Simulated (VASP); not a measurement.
# GaN (P3m1) in VASP: notebook

GaN is run at these levels: r2SCAN; tasks: single point.

Everything below comes from runs of VASP 6.6.1. Logs are shortened: lines on timing, memory, paths and dates and some standing lists are left out, and cuts for length are marked.

### 1 The cell of the first run

The structure is trigonal, space group P3m1 (No. 156). The conventional cell has a = 3.183 Å, b = 3.183 Å, c = 10.867 Å, α = 90.00°, β = 90.00°, γ = 120.00°. Ga (site symmetry 3m) has 4 N at 1.95 Å within 2.6 Å. Ga (site symmetry 3m) has 4 N at 1.95 Å within 2.6 Å. Ga (site symmetry 3m) has 4 N at 1.95 to 2.45 Å within 2.6 Å. Within 2.6 Å of Ga (site symmetry 3m) lie 4 N at 1.95 Å. N (site symmetry 3m) has 4 Ga at 1.95 Å within 2.6 Å. N (site symmetry 3m) has 4 Ga at 1.95 Å within 2.6 Å. N (site symmetry 3m) has 4 Ga at 1.95 to 2.45 Å within 2.6 Å. N (site symmetry 3m) has 4 Ga at 1.95 Å within 2.6 Å.

### 2 Single point, r2SCAN (the distance across one plane changed)

POSCAR

```
GaN
1.0
   -3.1830984305      0.0000000000      0.0000000000
   -1.5915492152     -2.7566441035      0.0000000000
    0.0000000000      0.0000000000     10.8671924820
Ga N
4 4
Direct
    0.3333333333      0.3333333333      0.1486364551
    0.3333333333      0.3333333333      0.6256314333
    0.6666666667      0.6666666667      0.8641289224
    0.6666666667      0.6666666667      0.3871339442
    0.3333333333      0.3333333333      0.8053535012
    0.3333333333      0.3333333333      0.3283585231
    0.6666666667      0.6666666667      0.0898610340
    0.6666666667      0.6666666667      0.5668560121
```

INCAR.step1

```
SYSTEM = GaN
PREC = Accurate
ENCUT = 520
ISMEAR = 0
SIGMA = 0.05
LREAL = .FALSE.
LASPH = .TRUE.
NELM = 60
NBANDS = 46
GGA = PE
ALGO = Normal
EDIFF = 1E-4
LWAVE = .TRUE.
LCHARG = .FALSE.
```

INCAR.step2

```
SYSTEM = GaN
PREC = Accurate
ENCUT = 520
EDIFF = 1E-6
ISMEAR = 0
SIGMA = 0.05
LREAL = .FALSE.
LASPH = .TRUE.
NELM = 60
ALGO = Normal
ISIF = 2
LWAVE = .FALSE.
LCHARG = .TRUE.
METAGGA = R2SCAN
LMIXTAU = .TRUE.
LELF = .TRUE.
LVHAR = .TRUE.
NBANDS = 46
ISTART = 1
```

KPOINTS

```
Automatic mesh
0
G
  10 10 3
  0 0 0
```

Potentials or basis: VASP PAW PBE potentials, release 64 (Ga_d, N).

The run is started by

```
cat potpaw_PBE.64/Ga_d/POTCAR potpaw_PBE.64/N/POTCAR > POTCAR
cp INCAR.step1 INCAR
mpirun -np 1 vasp_std > vasp.out
cp INCAR.step2 INCAR
mpirun -np 1 vasp_std > vasp.out
```

OUTCAR:

```text
SYSTEM = GaN
   PREC = Accurate
   ENCUT = 520
   EDIFF = 1E-6
   ISMEAR = 0
   LREAL = .FALSE.
   LASPH = .TRUE.
   NELM = 60
   ISIF = 2
   METAGGA = R2SCAN
   ISTART = 1

 ion  position               nearest neighbor table
   1  0.333  0.333  0.149-   7 1.95   7 1.95   7 1.95   6 1.95
   2  0.333  0.333  0.626-   8 1.95   8 1.95   8 1.95   5 1.95
   3  0.667  0.667  0.864-   5 1.95   5 1.95   5 1.95
   4  0.667  0.667  0.387-   6 1.95   6 1.95   6 1.95   8 1.95
   5  0.333  0.333  0.805-   3 1.95   3 1.95   3 1.95   2 1.95
   6  0.333  0.333  0.328-   4 1.95   4 1.95   4 1.95   1 1.95
   7  0.667  0.667  0.090-   1 1.95   1 1.95   1 1.95
   8  0.667  0.667  0.567-   2 1.95   2 1.95   2 1.95   4 1.95

  LATTYP: Found a hexagonal cell.
 ALAT       =     3.1830984304
 C/A-ratio  =     3.4140296694

  Lattice vectors:

 A1 = (   1.5915492152,   2.7566441035,   0.0000000000)
 A2 = (  -3.1830984305,   0.0000000000,   0.0000000000)
 A3 = (   0.0000000000,   0.0000000000,  10.8671924820)

Analysis of symmetry for initial positions (statically):
=====================================================================
 Subroutine PRICEL returns:
 Original cell was already a primitive cell.

 Routine SETGRP: Setting up the symmetry group for a
 hexagonal supercell.

 Subroutine GETGRP returns: Found  6 space group operations
 (whereof  6 operations were pure point group operations)
 out of a pool of 24 trial point group operations.

The static configuration has the point symmetry C_3v.

Analysis of symmetry for dynamics (positions and initial velocities):
=====================================================================
 Subroutine PRICEL returns:
 Original cell was already a primitive cell.

 Routine SETGRP: Setting up the symmetry group for a
 hexagonal supercell.

 Subroutine GETGRP returns: Found  6 space group operations
 (whereof  6 operations were pure point group operations)
 out of a pool of 24 trial point group operations.

The dynamic configuration has the point symmetry C_3v.

 Subroutine INISYM returns: Found  6 space group operations
 (whereof  6 operations are pure point group operations),
 and found     1 'primitive' translations

----------------------------------------------------------------------------------------

                                     Primitive cell

  volume of cell :      95.3560

  direct lattice vectors                    reciprocal lattice vectors
    -3.183098430  0.000000000  0.000000000    -0.314159308  0.181379961  0.000000000
    -1.591549215 -2.756644104  0.000000000     0.000000000 -0.362759922  0.000000000
     0.000000000  0.000000000 10.867192482     0.000000000  0.000000000  0.092020087

  length of vectors
     3.183098430  3.183098430 10.867192482     0.362759922  0.362759922  0.092020087

  position of ions in fractional coordinates (direct lattice)
     0.333333333  0.333333333  0.148636455
     0.333333333  0.333333333  0.625631433
     0.666666667  0.666666667  0.864128922
     0.666666667  0.666666667  0.387133944
     0.333333333  0.333333333  0.805353501
     0.333333333  0.333333333  0.328358523
     0.666666667  0.666666667  0.089861034
     0.666666667  0.666666667  0.566856012

  ion indices of the primitive-cell ions
   primitive index   ion index
                 1           1
                 2           2
                 3           3
                 4           4
                 5           5
                 6           6
                 7           7
                 8           8

----------------------------------------------------------------------------------------

 KPOINTS: Automatic mesh

Automatic generation of k-mesh.
 Grid dimensions read from file:
 generate k-points for:   10   10    3

 Generating k-lattice:

  Cartesian coordinates                     Fractional coordinates (reciprocal lattice)
    -0.031415931  0.018137996  0.000000000     0.100000000  0.000000000  0.000000000
     0.000000000 -0.036275992  0.000000000     0.000000000  0.100000000  0.000000000
     0.000000000  0.000000000  0.030673362     0.000000000  0.000000000  0.333333333

  Length of vectors
     0.036275992  0.036275992  0.030673362

  Shift w.r.t. Gamma in fractional coordinates (k-lattice)
     0.000000000  0.000000000  0.000000000

 Subroutine IBZKPT returns following result:
 ===========================================

 Found     36 irreducible k-points:

 Following reciprocal coordinates:
            Coordinates               Weight
  0.000000  0.000000  0.000000      1.000000
  0.100000 -0.000000  0.000000      6.000000
  0.200000 -0.000000  0.000000      6.000000
  0.300000  0.000000  0.000000      6.000000
  0.400000 -0.000000  0.000000      6.000000
  0.500000 -0.000000  0.000000      3.000000
[... 16 lines left out ...]
  0.400000  0.400000  0.333333      6.000000
  0.500000 -0.000000  0.333333      6.000000
 [... further k-points ...]
   k-points           NKPTS =     36   k-points in BZ     NKDIM =     36   number of bands    NBANDS=     46
   number of dos      NEDOS =    301   number of ions     NIONS =      8
   total plane-waves  NPLWV =  48384
   dimension x,y,z NGX =    24 NGY =   24 NGZ =   84
   dimension x,y,z NGXF=    48 NGYF=   48 NGZF=  168
   ions per type =               4   4
   NGX,Y,Z   is equivalent  to a cutoff of  12.53, 12.53, 12.85 a.u.
   NGXF,Y,Z  is equivalent  to a cutoff of  25.07, 25.07, 25.70 a.u.
 SYSTEM =  GaN
   PREC   = accura    normal or accurate (medium, high low for compatibility)
   ISTART =      1    job   : 0-new  1-cont  2-samecut
   ICHARG =      0    charge: 1-file 2-atom 10-const
   ISPIN  =      1    spin polarized calculation?
   LNONCOLLINEAR =      F non collinear calculations
   LSORBIT =      F    spin-orbit coupling
   LASPH  =      T    aspherical Exc in radial PAW
   ENCUT  =  520.0 eV  38.22 Ry    6.18 a.u.   5.92  5.92 20.21*2*pi/ulx,y,z
   NELM   =     60;   NELMIN=  2; NELMDL=  0     # of ELM steps
   EDIFF  = 0.1E-05   stopping-criterion for ELM
   LREAL  =      F    real-space projection
   EDIFFG = 0.1E-04   stopping-criterion for IOM
   NSW    =      0    number of steps for IOM
   IBRION =     -1    ionic relax: 0-MD 1-quasi-New 2-CG
   NFREE  =      0    steps in history (QN), initial steepest desc. (CG)
   ISIF   =      2    stress and relaxation
   ISYM   =      2    0-nonsym 1-usesym 2-fastsym
   POTIM  = 0.5000    time-step for ionic-motion
   TEBEG  =    0.0;   TEEND  =   0.0 temperature during run
   PSTRESS=    0.0 pullay stress
   NELECT =      72.0000    total number of electrons
   NUPDOWN=      -1.0000    fix difference up-down
   EMIN   =  10.00;   EMAX   =-10.00  energy-range for DOS
   EFERMI =   0.00;   METHOD = LEGACY
   ISMEAR =     0;   SIGMA  =   0.05  broadening in eV -4-tet -1-fermi 0-gaus
   EFERMI_NEDOS =   21; number of points for ismear=-14 and -15
   IALGO  =     38    algorithm
   IMIX   =      4    mixing-type and parameters
     AMIX     =   0.40;   BMIX     =  1.00
     AMIX_MAG =   1.60;   BMIX_MAG =  1.00
  volume/ion in A,a.u.               =      11.92        80.44
  Fermi-wavevector in a.u.,A,eV,Ry     =   1.490744  2.817097 30.236451  2.222316
  Thomas-Fermi vector in A             =   2.603487
   LORBIT       =      0    0 simple, 1 ext, 2 COOP (PROOUT), +10 PAW based schemes
   METAGGA = R2SCAN    functional components
   LHFCALC =     F    Hartree Fock is set to
   AEXX    =    0.0000 exact exchange contribution
   IVDW    =     0    specifies the selected vdW correction
   LEPSILON=     F    determine dielectric tensor
   LRPA    =     F    only Hartree local field effects (RPA)
 non-spin polarized calculation
 Gauss-broadening in eV      SIGMA  =   0.05
  energy-cutoff  :      520.00
  volume of cell :       95.36
 maximum number of plane-waves:      2583
   NGX = 11   NGY = 11   NGZ = 41

 number of electron      71.9999992 magnetization

 Free energy of the ion-electron system (eV)
  ---------------------------------------------------
  ext. energy  EPLUGINS =         0.00000000
  ---------------------------------------------------
  free energy    TOTEN  =       -86.78638696 eV

  energy without entropy =      -86.78638696  energy(sigma->0) =      -86.78638696

 E-fermi :   5.5414     XC(G=0): -12.3681

 val. band max:        5.2703491501   @ k =   0.0000   0.0000   0.0000
 cond. band min:       6.3273842943   @ k =   0.0000   0.0000   0.0000
 fundamental gap:      1.0570351443
 Fermi energy:         5.5413885830

 k-point     1 :       0.0000    0.0000    0.0000
  band No.  band energies     occupation
      1     -12.4919      2.00000
      2     -11.9167      2.00000
      3     -11.3704      2.00000
      4     -10.3157      2.00000
      5      -9.9350      2.00000
      6      -9.9350      2.00000
[... 38 lines left out ...]
     45      14.8784      0.00000
     46      15.5139      0.00000

 k-point     2 :       0.1000   -0.0000    0.0000
  band No.  band energies     occupation
      1     -12.4096      2.00000
      2     -11.8546      2.00000
      3     -11.3117      2.00000
      4     -10.2632      2.00000
      5      -9.9179      2.00000
      6      -9.9168      2.00000
[... 38 lines left out ...]
     45      15.0073      0.00000
     46      15.1536      0.00000

 k-point     3 :       0.2000   -0.0000    0.0000
  band No.  band energies     occupation
      1     -12.2038      2.00000
      2     -11.7010      2.00000
      3     -11.1651      2.00000
      4     -10.1406      2.00000
      5      -9.8760      2.00000
      6      -9.8559      2.00000
[... 38 lines left out ...]
     45      14.2349      0.00000
     46      15.3872      0.00000

 k-point     4 :       0.3000    0.0000    0.0000
  band No.  band energies     occupation
      1     -11.9817      2.00000
      2     -11.5326      2.00000
      3     -11.0026      2.00000
      4     -10.0258      2.00000
      5      -9.8340      2.00000
      6      -9.8065      2.00000
[... 920 lines left out ...]
     45      14.6279      0.00000
     46      15.2878      0.00000

 k-point    23 :       0.4000    0.4000    0.3333
  band No.  band energies     occupation
      1     -11.8390      2.00000
      2     -11.4175      2.00000
      3     -10.8913      2.00000
      4      -9.9629      2.00000
      5      -9.8115      2.00000
      6      -9.8092      2.00000
[... 38 lines left out ...]
     45      14.5266      0.00000
     46      15.3379      0.00000

 k-point    24 :       0.5000   -0.0000    0.3333
  band No.  band energies     occupation
      1     -11.7944      2.00000
      2     -11.3792      2.00000
      3     -10.8542      2.00000
      4      -9.9441      2.00000
      5      -9.8132      2.00000
      6      -9.8057      2.00000
[... 38 lines left out ...]
     45      14.5734      0.00000
     46      15.3925      0.00000

 [... further k-points ...]
[... 5 lines left out ...]
  --------------------------------------------------------------------------------------
  -------------------------------------------------------------------------------------
  Total        0.0568110      0.0568110     -5.3327166     -0.0000000     -0.0000000     -0.0000000
  in kB        0.9545424      0.9545424    -89.6006085     -0.0000000     -0.0000000     -0.0000000
  external PRESSURE =     -29.2305079 kB  Pullay stress =       0.0000000 kB

 VOLUME and BASIS-vectors are now :
 -----------------------------------------------------------------------------
  energy-cutoff  :      520.00
  volume of cell :       95.36
      direct lattice vectors                 reciprocal lattice vectors
    -3.183098430  0.000000000  0.000000000    -0.314159308  0.181379961  0.000000000
    -1.591549215 -2.756644104  0.000000000     0.000000000 -0.362759922  0.000000000
     0.000000000  0.000000000 10.867192482     0.000000000  0.000000000  0.092020087

 POSITION                                       TOTAL-FORCE (eV/Angst)
 -----------------------------------------------------------------------------------
     -1.59155     -0.91888      1.61526        -0.000000     -0.000000     -1.271424
     -1.59155     -0.91888      6.79886         0.000000      0.000000     -0.539399
     -3.18310     -1.83776      9.39066         0.000000      0.000000      1.999037
     -3.18310     -1.83776      4.20706        -0.000000     -0.000000     -0.551735
     -1.59155     -0.91888      8.75193        -0.000000     -0.000000      0.708006
     -1.59155     -0.91888      3.56834        -0.000000     -0.000000      0.589581
     -3.18310     -1.83776      0.97654        -0.000000      0.000000     -1.467403
     -3.18310     -1.83776      6.16013        -0.000000     -0.000000      0.533338
 -----------------------------------------------------------------------------------
    total drift:                                0.000002      0.000001      0.077082

  FREE ENERGIE OF THE ION-ELECTRON SYSTEM (eV)
  ---------------------------------------------------
  free  energy   TOTEN  =       -86.7863869600 eV

  energy  without entropy=      -86.7863869600  energy(sigma->0) =      -86.78638696
```

Wall time 10 min (1 thread of Intel Xeon 8259CL, shared host); peak memory 0.29 GiB.

What came out:

```
Free energy            : -86.7864 eV
Pressure               : -2.9 GPa
Largest force          : 1.999 eV/Å
Band gap on the k mesh : 1.06 eV
```

Forces on the atoms (eV/Å):
```
Ga   0.000  0.000 -1.271
Ga   0.000  0.000 -0.539
Ga   0.000  0.000  1.999
Ga   0.000  0.000 -0.552
N    0.000  0.000  0.708
N    0.000  0.000  0.590
N    0.000  0.000 -1.467
N    0.000  0.000  0.533
```

Caveat: the cell differs from its parent crystal (the distance across one plane changed); the PAW data sets were made with another functional, which shifts forces and pressure a little.

[end of part 1 of 2]
